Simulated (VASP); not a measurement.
Input of a VASP 6.6.1 run:

INCAR

```
PREC = Accurate ; ENCUT = 520
EDIFF = 1E-6 ; ISMEAR = -1
SIGMA = 0.06122561905347299 ; LREAL = F
LASPH = T ; NELM = 100
ALGO = Normal ; ISIF = 2
LWAVE = F ; LCHARG = F
GGA = PE ; NBANDS = 17
```

Contents of KPOINTS:

```
Automatic mesh
0
Gamma
  11 11 11
```

POSCAR

```
Cl2O
1.0
    0.0000000000      3.0301258652      3.0301258652
    3.0301258652      0.0000000000      3.0301258652
    3.0301258652      3.0301258652      0.0000000000
Cl O
2 1
Direct
    0.2500000000      0.2500000000      0.2500000000
    0.7500000000      0.7500000000      0.7500000000
    0.0000000000      0.0000000000      0.0000000000
```

Potentials or basis: VASP PAW PBE potentials, release 64 (Cl, O).

The run is started by

```console
$ cat potpaw_PBE.64/Cl/POTCAR potpaw_PBE.64/O/POTCAR > POTCAR
$ mpirun -np 1 vasp_std > vasp.out
```

(1) Estimate the band gap on the k mesh.

(2) Predict the pressure.

## Answers

(1) zero (bands 10 and 11 overlap by 0.29 eV).

(2) -0.9 GPa.

Cost: the PBE single point behind this (3 atoms in its input) took 47 s on one MPI rank of Intel Xeon Platinum 8488C (Sapphire Rapids). The host was shared, so the time is rough.
